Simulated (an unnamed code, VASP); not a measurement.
One calculation of Al2InN3, two programs

Contents of INCAR:

```
ALGO     = Normal         # electronic algorithm
EDIFF    = 1E-6           # SCF threshold, eV
ENCUT    = 520            # plane-wave cutoff, eV
GGA      = PE             # functional
ISIF     = 2              # what is computed and relaxed
ISMEAR   = 0              # smearing method
LASPH    = T              # aspherical terms in the spheres
LCHARG   = F              # write CHGCAR
LREAL    = F              # projectors in reciprocal space
LWAVE    = F              # write WAVECAR
NBANDS   = 46             # bands
NELM     = 80             # most SCF steps
PREC     = Accurate       # precision mode
SIGMA    = 0.05           # smearing width, eV
```

The input KPOINTS:

```
k-points
0
Gamma
  6 6 6
```

Contents of POSCAR:

```
Al2InN3
1.0
    5.1515402097     -2.8844667577      0.0000000000
    5.1515402097      2.8844667577      0.0000000000
    0.0000000000      0.0000000000      5.4999356859
Al In N
4 2 6
Direct
    0.0084427086      0.3348641725      0.9917411822
    0.6651358275      0.9915572914      0.9917411822
    0.9915572914      0.6651358275      0.4917411822
    0.3348641725      0.0084427086      0.4917411822
    0.3220722962      0.6779277038      0.9869930315
    0.6779277038      0.3220722962      0.4869930315
    0.0367610679      0.3336262977      0.3556963910
    0.6663737023      0.9632389321      0.3556963910
    0.9632389321      0.6663737023      0.8556963910
    0.3336262977      0.0367610679      0.8556963910
    0.2982358752      0.7017641248      0.4061317922
    0.7017641248      0.2982358752      0.9061317922
```

Input for the unnamed code:

```yaml
crystal:
  lattice:
    - [5.1515402097, -2.8844667577, 0.0]
    - [5.1515402097, 2.8844667577, 0.0]
    - [0.0, 0.0, 5.4999356859]
  atoms:
    - { symbol: Al, position: [0.0084427086, 0.3348641725, 0.9917411822] }
    - { symbol: Al, position: [0.6651358275, 0.9915572914, 0.9917411822] }
    - { symbol: Al, position: [0.9915572914, 0.6651358275, 0.4917411822] }
    - { symbol: Al, position: [0.3348641725, 0.0084427086, 0.4917411822] }
    - { symbol: In, position: [0.3220722962, 0.6779277038, 0.9869930315] }
    - { symbol: In, position: [0.6779277038, 0.3220722962, 0.4869930315] }
    - { symbol: "N", position: [0.0367610679, 0.3336262977, 0.355696391] }
    - { symbol: "N", position: [0.6663737023, 0.9632389321, 0.355696391] }
    - { symbol: "N", position: [0.9632389321, 0.6663737023, 0.855696391] }
    - { symbol: "N", position: [0.3336262977, 0.0367610679, 0.855696391] }
    - { symbol: "N", position: [0.2982358752, 0.7017641248, 0.4061317922] }
    - { symbol: "N", position: [0.7017641248, 0.2982358752, 0.9061317922] }
basis:
  ecutwfc: 520.0
kpoints:
  mp_grid: { grid: [6, 6, 6] }
hamiltonian:
  xc: pbe
  pseudopotentials: { kind: paw, paw: { folder: soft_1 } }
scf:
  occupations: { method: gaussian, width: 0.05 }
output:
  forces: true
  stress: true
  eigenvalues: true
  write_density: true
  write_potential: true
  elf: true
  volumetric_format: npy
```

Change from the starting cell: volume 13.621 Å^3 an atom, stretch along b over the lengths across it, relative to the relaxed cell 0.9736.

Alike in both runs: task single point; functional PBE; k mesh 6 × 6 × 6; occupations gaussian, width 0.05 eV; no spin polarisation.

|  | VASP | unnamed code |
| --- | --- | --- |
| version | VASP 6.6.1 | unnamed code |
| potentials or method | VASP PAW PBE potentials, release 64 (Al, In_d, N) | scalar-relativistic, plane waves, PAW |
| plane-wave cutoff (eV) | 520 | 520 |
| valence electrons in the cell | 68 | 68 |

VASP gave:

- gap on the k mesh at the Fermi level (eV): 1.52
- least direct gap on the mesh (eV): 1.52
- pressure (GPa): -15.0
- traceless stress, the component that is largest in VASP (GPa): 3.76
- rms of the force components (eV/Å): 0.083

Problem. Estimate the unnamed code's values.

Solution. gap on the k mesh at the Fermi level (eV): 1.53; least direct gap on the mesh (eV): 1.53; pressure (GPa): -15.0; traceless stress, the component that is largest in VASP (GPa): 3.74; rms of the force components (eV/Å): 0.082.

Atom by atom the forces differ by 0.008 eV/Å (rms over components).

Cost of the runs:

- unnamed code: 18 s of wall time on 4 threads of an Arm Neoverse V1, started by `dft run input.yaml --threads 4 --pin off --max-ram 8192MiB --backend cpu --events-out ev --progress --plain --runs-dir out`.

Each time is that of a single run on a shared host, so it is rough. A run may also have computed things that aren't shown. The unnamed code was a development build.
